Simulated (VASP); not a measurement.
Set up this calculation in VASP 6.6.1, as the native input.

```yaml
Task: single point
Functional: PBE
Dispersion: D3(BJ)
Potentials_or_basis: VASP PAW PBE potentials, release 64 (Ga_d, N)
Cutoff: 520 eV
k_mesh: 12 × 12 × 1
Occupations: gaussian, width 0.02 eV
Spin: no spin polarisation
Dipole_correction: yes
Further_INCAR_settings: ALGO = Normal; EDIFF = 1e-06; NBANDS = 16; NELMDL = -8
```

The structure of GaN lies in POSCAR:

```
GaN
1.0
    3.0280000000      0.0000000000      0.0000000000
   -1.5140000000      2.6223249227      0.0000000000
    0.0000000000      0.0000000000     28.0000000000
Ga N
1 1
Direct
    0.3333333333      0.6666666667      0.5025535714
    0.6666666667      0.3333333333      0.4974464286
```

The input as run:

INCAR

```
  PREC = Accurate
  ENCUT = 520
  EDIFF = 1E-6
  ISMEAR = 0
  SIGMA = 0.02
  LREAL = False
  LASPH = True
  NELM = 120
  ALGO = Normal
  ISIF = 2
  LWAVE = False
  LCHARG = False
  LDIPOL = True
  IDIPOL = 3
  DIPOL = 0.5 0.5 0.500
  GGA = PE
  IVDW = 12
  NBANDS = 16
  GGA_COMPAT = False
  NELMDL = -8
```

KPOINTS

```
Automatic mesh
0
Gamma
  12 12 1
```

Potentials or basis: VASP PAW PBE potentials, release 64 (Ga_d, N).

Command:

```sh
$ cat potpaw_PBE.64/Ga_d/POTCAR potpaw_PBE.64/N/POTCAR > POTCAR
$ mpirun -np 1 vasp_std > vasp.out
```

Results of the run:

* Largest force: 0.247 eV/Å
* Band gap on the k mesh: 2.61 eV
* Dispersion energy per atom: -0.100 eV

It took 2.4 min on 1 thread of Intel(R) Xeon(R) Processor (Emerald Rapids), on a shared host, peak memory 0.36 GiB.
